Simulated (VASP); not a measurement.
# KPbSeCl (P4mm) in VASP: single point with PBE

Aim: the single point of KPbSeCl with PBE.

Program: VASP 6.6.1. These are calculated values, not measurements. Logs are shortened: lines on timing, memory, paths and dates and some standing lists are left out, and cuts for length are marked.

## (1) The cell of the first run

Symmetry: P4mm, No. 99, tetragonal system. The conventional cell has a = 4.455 Å, b = 4.455 Å, c = 12.610 Å, α = 90.00°, β = 90.00°, γ = 90.00°. K (site symmetry 4mm) has 1 Se at 3.10 Å and 5 Cl at 3.15 to 3.20 Å within 4.1 Å. K (site symmetry 4mm) has 5 Cl at 3.15 to 3.20 Å and 1 Se at 3.20 Å within 4.1 Å. Within 4.1 Å of Cl (site symmetry 4mm) lie 1 Pb at 3.10 Å and 5 K at 3.15 to 3.20 Å. Within 4.1 Å of Cl (site symmetry 4mm) lie 5 K at 3.15 to 3.20 Å and 1 Pb at 3.20 Å. Pb (site symmetry 4mm) has 5 Se at 3.10 to 3.15 Å and 1 Cl at 3.20 Å within 4.1 Å. Pb (site symmetry 4mm) has 1 Cl at 3.10 Å and 5 Se at 3.10 to 3.15 Å within 4.1 Å. Within 4.1 Å of Se (site symmetry 4mm) lie 5 Pb at 3.10 to 3.15 Å and 1 K at 3.20 Å. Within 4.1 Å of Se (site symmetry 4mm) lie 1 K at 3.10 Å and 5 Pb at 3.10 to 3.15 Å.

## (2) Single point, PBE

INCAR reads:

```
SYSTEM = KPbSeCl
PREC = Accurate
ENCUT = 400
EDIFF = 1E-6
ISMEAR = 0
SIGMA = 0.05
LREAL = .FALSE.
LASPH = .TRUE.
NELM = 120
ALGO = Normal
ISIF = 2
LWAVE = .FALSE.
LCHARG = .TRUE.
GGA = PE
LELF = .TRUE.
LVHAR = .TRUE.
NBANDS = 46
GGA_COMPAT = .FALSE.
```

KPOINTS reads:

```
Automatic mesh
0
G
  6 6 2
  0 0 0
```

POSCAR reads:

```
KPbSeCl
1.0
    4.4546893863      0.0000000000      0.0000000000
    0.0000000000      4.4546893863      0.0000000000
    0.0000000000      0.0000000000     12.6103743010
K Cl Pb Se
2 2 2 2
Direct
    0.0000000000      0.0000000000      0.0000000000
    0.5000000000      0.5000000000      0.2540489001
    0.5000000000      0.5000000000      0.0000000000
    0.0000000000      0.0000000000      0.2540489001
    0.0000000000      0.0000000000      0.5080978002
    0.5000000000      0.5000000000      0.7540489001
    0.5000000000      0.5000000000      0.5080978002
    0.0000000000      0.0000000000      0.7540489001
```

Potentials or basis: VASP PAW PBE potentials, release 64 (K_sv, Cl, Pb_d, Se).

Run with:

```
cat potpaw_PBE.64/K_sv/POTCAR potpaw_PBE.64/Cl/POTCAR potpaw_PBE.64/Pb_d/POTCAR potpaw_PBE.64/Se/POTCAR > POTCAR
mpirun -np 1 vasp_std > vasp.out
```

OUTCAR:

```text
SYSTEM = KPbSeCl
   PREC = Accurate
   ENCUT = 400
   EDIFF = 1E-6
   ISMEAR = 0
   LREAL = .FALSE.
   LASPH = .TRUE.
   NELM = 120
   ISIF = 2
   GGA = PE

 ion  position               nearest neighbor table
   1  0.000  0.000  0.000-   8 3.10   3 3.15   3 3.15   3 3.15   3 3.15   4 3.20
   2  0.500  0.500  0.254-   4 3.15   4 3.15   4 3.15   4 3.15   7 3.20   3 3.20
   3  0.500  0.500  0.000-   6 3.10   1 3.15   1 3.15   1 3.15   1 3.15   2 3.20
   4  0.000  0.000  0.254-   2 3.15   2 3.15   2 3.15   2 3.15   5 3.20   1 3.20
   5  0.000  0.000  0.508-   8 3.10   7 3.15   7 3.15   7 3.15   7 3.15   4 3.20
   6  0.500  0.500  0.754-   3 3.10   7 3.10   8 3.15   8 3.15   8 3.15   8 3.15
   7  0.500  0.500  0.508-   6 3.10   5 3.15   5 3.15   5 3.15   5 3.15   2 3.20
   8  0.000  0.000  0.754-   1 3.10   5 3.10   6 3.15   6 3.15   6 3.15   6 3.15

  LATTYP: Found a simple tetragonal cell.
 ALAT       =     4.4546893863
 C/A-ratio  =     2.8308088864

  Lattice vectors:

 A1 = (   4.4546893863,   0.0000000000,   0.0000000000)
 A2 = (   0.0000000000,   4.4546893863,   0.0000000000)
 A3 = (   0.0000000000,   0.0000000000,  12.6103743010)

Analysis of symmetry for initial positions (statically):
=====================================================================
 Subroutine PRICEL returns:
 Original cell was already a primitive cell.

 Routine SETGRP: Setting up the symmetry group for a
 simple tetragonal supercell.

 Subroutine GETGRP returns: Found  8 space group operations
 (whereof  8 operations were pure point group operations)
 out of a pool of 16 trial point group operations.

The static configuration has the point symmetry C_4v.

Analysis of symmetry for dynamics (positions and initial velocities):
=====================================================================
 Subroutine PRICEL returns:
 Original cell was already a primitive cell.

 Routine SETGRP: Setting up the symmetry group for a
 simple tetragonal supercell.

 Subroutine GETGRP returns: Found  8 space group operations
 (whereof  8 operations were pure point group operations)
 out of a pool of 16 trial point group operations.

The dynamic configuration has the point symmetry C_4v.

 Subroutine INISYM returns: Found  8 space group operations
 (whereof  8 operations are pure point group operations),
 and found     1 'primitive' translations

----------------------------------------------------------------------------------------

                                     Primitive cell

  volume of cell :     250.2435

  direct lattice vectors                    reciprocal lattice vectors
     4.454689386  0.000000000  0.000000000     0.224482543  0.000000000  0.000000000
     0.000000000  4.454689386  0.000000000     0.000000000  0.224482543  0.000000000
     0.000000000  0.000000000 12.610374301     0.000000000  0.000000000  0.079299787

  length of vectors
     4.454689386  4.454689386 12.610374301     0.224482543  0.224482543  0.079299787

  position of ions in fractional coordinates (direct lattice)
     0.000000000  0.000000000  0.000000000
     0.500000000  0.500000000  0.254048900
     0.500000000  0.500000000  0.000000000
     0.000000000  0.000000000  0.254048900
     0.000000000  0.000000000  0.508097800
     0.500000000  0.500000000  0.754048900
     0.500000000  0.500000000  0.508097800
     0.000000000  0.000000000  0.754048900

  ion indices of the primitive-cell ions
   primitive index   ion index
                 1           1
                 2           2
                 3           3
                 4           4
                 5           5
                 6           6
                 7           7
                 8           8

----------------------------------------------------------------------------------------

 KPOINTS: Automatic mesh

Automatic generation of k-mesh.
 Grid dimensions read from file:
 generate k-points for:    6    6    2

 Generating k-lattice:

  Cartesian coordinates                     Fractional coordinates (reciprocal lattice)
     0.037413757  0.000000000  0.000000000     0.166666667  0.000000000  0.000000000
     0.000000000  0.037413757  0.000000000     0.000000000  0.166666667  0.000000000
     0.000000000  0.000000000  0.039649894     0.000000000  0.000000000  0.500000000

  Length of vectors
     0.037413757  0.037413757  0.039649894

  Shift w.r.t. Gamma in fractional coordinates (k-lattice)
     0.000000000  0.000000000  0.000000000

 Subroutine IBZKPT returns following result:
 ===========================================

 Found     20 irreducible k-points:

 Following reciprocal coordinates:
            Coordinates               Weight
  0.000000  0.000000  0.000000      1.000000
  0.166667  0.000000  0.000000      4.000000
  0.333333  0.000000  0.000000      4.000000
  0.500000  0.000000  0.000000      2.000000
  0.166667  0.166667  0.000000      4.000000
  0.333333  0.166667  0.000000      8.000000
[... 12 lines left out ...]
  0.500000  0.333333  0.500000      4.000000
  0.500000  0.500000  0.500000      1.000000
   k-points           NKPTS =     20   k-points in BZ     NKDIM =     20   number of bands    NBANDS=     46
   number of dos      NEDOS =    301   number of ions     NIONS =      8
   total plane-waves  NPLWV =  75600
   dimension x,y,z NGX =    30 NGY =   30 NGZ =   84
   dimension x,y,z NGXF=    60 NGYF=   60 NGZF=  168
   ions per type =               2   2   2   2
   NGX,Y,Z   is equivalent  to a cutoff of  11.20, 11.20, 11.07 a.u.
   NGXF,Y,Z  is equivalent  to a cutoff of  22.39, 22.39, 22.15 a.u.
 SYSTEM =  KPbSeCl
   PREC   = accura    normal or accurate (medium, high low for compatibility)
   ISTART =      0    job   : 0-new  1-cont  2-samecut
   ICHARG =      2    charge: 1-file 2-atom 10-const
   ISPIN  =      1    spin polarized calculation?
   LNONCOLLINEAR =      F non collinear calculations
   LSORBIT =      F    spin-orbit coupling
   LASPH  =      T    aspherical Exc in radial PAW
   ENCUT  =  400.0 eV  29.40 Ry    5.42 a.u.   7.26  7.26 20.56*2*pi/ulx,y,z
   NELM   =    120;   NELMIN=  2; NELMDL= -5     # of ELM steps
   EDIFF  = 0.1E-05   stopping-criterion for ELM
   LREAL  =      F    real-space projection
   EDIFFG = 0.1E-04   stopping-criterion for IOM
   NSW    =      0    number of steps for IOM
   IBRION =     -1    ionic relax: 0-MD 1-quasi-New 2-CG
   NFREE  =      0    steps in history (QN), initial steepest desc. (CG)
   ISIF   =      2    stress and relaxation
   ISYM   =      2    0-nonsym 1-usesym 2-fastsym
   POTIM  = 0.5000    time-step for ionic-motion
   TEBEG  =    0.0;   TEEND  =   0.0 temperature during run
   PSTRESS=    0.0 pullay stress
   NELECT =      72.0000    total number of electrons
   NUPDOWN=      -1.0000    fix difference up-down
   EMIN   =  10.00;   EMAX   =-10.00  energy-range for DOS
   EFERMI =   0.00;   METHOD = LEGACY
   ISMEAR =     0;   SIGMA  =   0.05  broadening in eV -4-tet -1-fermi 0-gaus
   EFERMI_NEDOS =   21; number of points for ismear=-14 and -15
   IALGO  =     38    algorithm
   IMIX   =      4    mixing-type and parameters
     AMIX     =   0.40;   BMIX     =  1.00
     AMIX_MAG =   1.60;   BMIX_MAG =  1.00
  volume/ion in A,a.u.               =      31.28       211.09
  Fermi-wavevector in a.u.,A,eV,Ry     =   1.080765  2.042350 15.892334  1.168054
  Thomas-Fermi vector in A             =   2.216765
   LORBIT       =      0    0 simple, 1 ext, 2 COOP (PROOUT), +10 PAW based schemes
   GGA     = PE    functional components
   LHFCALC =     F    Hartree Fock is set to
   AEXX    =    0.0000 exact exchange contribution
   IVDW    =     0    specifies the selected vdW correction
   LEPSILON=     F    determine dielectric tensor
   LRPA    =     F    only Hartree local field effects (RPA)
 non-spin polarized calculation
 Gauss-broadening in eV      SIGMA  =   0.05
  energy-cutoff  :      400.00
  volume of cell :      250.24
 maximum number of plane-waves:      4586
 NGX is ok and might be reduce to    30
   NGX = 15   NGY = 15   NGZ = 41

 number of electron      72.0000003 magnetization

 Free energy of the ion-electron system (eV)
  ---------------------------------------------------
  ext. energy  EPLUGINS =         0.00000000
  ---------------------------------------------------
  free energy    TOTEN  =       -29.65678903 eV

  energy without entropy =      -29.65678903  energy(sigma->0) =      -29.65678903

 E-fermi :   2.4379     XC(G=0):  -8.3335

 val. band max:        2.1111273456   @ k =   0.5000   0.0000   0.5000
 cond. band min:       3.5018461767   @ k =   0.5000   0.0000   0.0000
 fundamental gap:      1.3907188311
 Fermi energy:         2.4378604888

 k-point     1 :       0.0000    0.0000    0.0000
  band No.  band energies     occupation
      1     -27.4278      2.00000
      2     -27.4218      2.00000
      3     -14.3800      2.00000
      4     -14.3379      2.00000
      5     -14.3190      2.00000
      6     -14.3190      2.00000
[... 38 lines left out ...]
     45       7.4360      0.00000
     46       7.5006      0.00000

 k-point     2 :       0.1667    0.0000    0.0000
  band No.  band energies     occupation
      1     -27.4265      2.00000
      2     -27.4213      2.00000
      3     -14.3727      2.00000
      4     -14.3364      2.00000
      5     -14.3199      2.00000
      6     -14.3183      2.00000
[... 38 lines left out ...]
     45       7.5635      0.00000
     46       7.8786      0.00000

 k-point     3 :       0.3333    0.0000    0.0000
  band No.  band energies     occupation
      1     -27.4236      2.00000
      2     -27.4205      2.00000
      3     -14.3570      2.00000
      4     -14.3366      2.00000
      5     -14.3208      2.00000
      6     -14.3171      2.00000
[... 822 lines left out ...]
     45       7.4998      0.00000
     46       7.5019      0.00000

 k-point    20 :       0.5000    0.5000    0.5000
  band No.  band energies     occupation
      1     -27.4183      2.00000
      2     -27.4177      2.00000
      3     -14.3628      2.00000
      4     -14.3616      2.00000
      5     -14.3283      2.00000
      6     -14.3283      2.00000
[... 38 lines left out ...]
     45       7.9501      0.00000
     46       7.9501      0.00000

------------------------ aborting loop because EDIFF is reached ----------------------------------------

  FORCE on cell =-STRESS in cart. coord.  units (eV):
  Direction    XX          YY          ZZ          XY          YZ          ZX
  --------------------------------------------------------------------------------------
  -------------------------------------------------------------------------------------
  Total       -0.8584892     -0.8584892      0.1781246      0.0000000      0.0000000      0.0000000
  in kB       -5.4964540     -5.4964540      1.1404380      0.0000000      0.0000000      0.0000000
  external PRESSURE =      -3.2841567 kB  Pullay stress =       0.0000000 kB

 VOLUME and BASIS-vectors are now :
 -----------------------------------------------------------------------------
  energy-cutoff  :      400.00
  volume of cell :      250.24
      direct lattice vectors                 reciprocal lattice vectors
     4.454689386  0.000000000  0.000000000     0.224482543  0.000000000  0.000000000
     0.000000000  4.454689386  0.000000000     0.000000000  0.224482543  0.000000000
     0.000000000  0.000000000 12.610374301     0.000000000  0.000000000  0.079299787

 POSITION                                       TOTAL-FORCE (eV/Angst)
 -----------------------------------------------------------------------------------
      0.00000      0.00000      0.00000         0.000000      0.000000      0.272664
      2.22734      2.22734      3.20365         0.000000      0.000000     -0.097390
      2.22734      2.22734      0.00000         0.000000     -0.000000      0.100791
      0.00000      0.00000      3.20365         0.000000      0.000000     -0.032848
      0.00000      0.00000      6.40730         0.000000      0.000000      0.410703
      2.22734      2.22734      9.50884         0.000000     -0.000000     -0.479267
      2.22734      2.22734      6.40730         0.000000      0.000000      0.361209
      0.00000      0.00000      9.50884        -0.000000      0.000000     -0.535862
 -----------------------------------------------------------------------------------
    total drift:                                0.000000      0.000000      0.000162

  FREE ENERGIE OF THE ION-ELECTRON SYSTEM (eV)
  ---------------------------------------------------
  free  energy   TOTEN  =       -29.6567890349 eV

  energy  without entropy=      -29.6567890349  energy(sigma->0) =      -29.65678903
```

Run time: 2.8 min. Hardware: 1 thread of Intel Xeon 8481C, shared host; peak memory 0.35 GiB.

Results:

```yaml
Free_energy: -29.6568 eV
Pressure: -0.3 GPa
Largest_force: 0.536 eV/Å
Band_gap_on_the_k_mesh: 1.39 eV
```

Forces in eV/Å, atoms in the order of the input:
```
K    0.000  0.000  0.273
K    0.000  0.000 -0.097
Cl   0.000  0.000  0.101
Cl   0.000  0.000 -0.033
Pb   0.000  0.000  0.411
Pb   0.000  0.000 -0.479
Se   0.000  0.000  0.361
Se   0.000  0.000 -0.536
```

Stress tensor (GPa, compression positive):
```
-0.55  0.00  0.00
 0.00 -0.55  0.00
 0.00  0.00  0.11
```

Levels at points of the mesh, in eV from the valence-band top:
| k point | band 34 | band 35 | band 36 | band 37 | band 38 | band 39 |
| --- | --- | --- | --- | --- | --- | --- |
| (0.00, 0.00, 0.00) | -1.37 | -1.37 | -0.67 | 2.79 | 3.60 | 4.24 |
| (0.50, 0.00, 0.00) | -0.75 | -0.03 | -0.01 | 1.39 | 1.40 | 2.38 |
| (0.50, 0.50, 0.00) | -2.53 | -1.22 | -1.16 | 3.51 | 3.62 | 4.24 |
| (0.00, 0.00, 0.50) | -1.38 | -1.38 | -0.69 | 2.30 | 4.21 | 4.35 |
| (0.50, 0.00, 0.50) | -0.75 | -0.01 | 0.00 | 1.39 | 1.40 | 2.38 |
| (0.50, 0.50, 0.50) | -2.63 | -1.12 | -1.06 | 3.33 | 3.42 | 4.54 |

Caveat: spin-orbit coupling is left out, which moves the levels of the heavy elements. A k mesh can miss the band edges.
